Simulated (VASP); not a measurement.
Input of a VASP 6.6.1 run:

The input INCAR:

```
SYSTEM = YZn
  PREC = Accurate
  ENCUT = 600
  EDIFF = 1E-6
  ISMEAR = 0
  SIGMA = 0.1
  LREAL = .False.
  LASPH = .True.
  NELM = 100
  ALGO = Normal
  ISIF = 3
  LWAVE = .False.
  LCHARG = .False.
  GGA = PE
  IVDW = 12
  IBRION = 2
  NSW = 70
  EDIFFG = -0.005
```

KPOINTS

```
Automatic mesh
0
Gamma
  12 12 12
  0 0 0
```

The input POSCAR:

```
YZn
1.0
    3.5786680717      0.0000000000      0.0000000000
    0.0000000000      3.5786680717      0.0000000000
    0.0000000000      0.0000000000      3.5786680717
Y Zn
1 1
Direct
    0.0000000000      0.0000000000      0.0000000000
    0.5000000000      0.5000000000      0.5000000000
```

Potentials or basis: VASP PAW PBE potentials, release 64 (Y_sv, Zn).

Command:

```sh
$ cat potpaw_PBE.64/Y_sv/POTCAR potpaw_PBE.64/Zn/POTCAR > POTCAR
$ mpirun -np 1 vasp_std > vasp.out
```

(1) Estimate the dispersion energy per atom.

(2) Estimate the space group after relaxing (to 0.1 Å).

Results:

(1) -0.384 eV.

(2) Pm-3m (No. 221).

Run time: the PBE+D3(BJ) cell relaxation behind this (2 atoms in its input) took 2.1 min of wall time on one MPI rank of AMD EPYC 9R45 (Zen 5). The host was shared, so the time is rough.
